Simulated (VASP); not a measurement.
A run of VASP 6.6.1:

File INCAR:

```
PREC = Accurate
ENCUT = 1340
EDIFF = 1E-6
ISMEAR = 0
SIGMA = 0.02
LREAL = F
LASPH = T
NELM = 120
ALGO = Normal
ISIF = 2
LWAVE = F
LCHARG = F
GGA = PS
NBANDS = 26
GGA_COMPAT = F
```

KPOINTS

```
regular mesh
0
Gamma
  9 9 6
```

File POSCAR:

```
ZnO
1.0
    3.2305167399      0.0000000000      0.0000000000
   -1.6152583699      2.7977095641      0.0000000000
    0.0000000000      0.0000000000      5.2139362460
Zn O
2 2
Direct
    0.6666666667      0.3333333333      0.5006385768
    0.3333333333      0.6666666667      0.0006385768
    0.6666666667      0.3333333333      0.8796714232
    0.3333333333      0.6666666667      0.3796714232
```

Potentials or basis: VASP PAW PBE potentials, release 64 (Zn, O_h).

Launch:

```bash
$ cat potpaw_PBE.64/Zn/POTCAR potpaw_PBE.64/O_h/POTCAR > POTCAR
$ mpirun -np 1 vasp_std > vasp.out
```

Hardware: 1 thread of AMD EPYC 9R45 96-Core Processor (Zen 5), on a shared host.

Q: Estimate the wall time of this run.

A: Run time: 2.2 min on 1 thread of AMD EPYC 9R45 96-Core Processor (Zen 5), on a shared host, peak memory 0.4 GiB. Counts: scf iterations 15, k points 48.
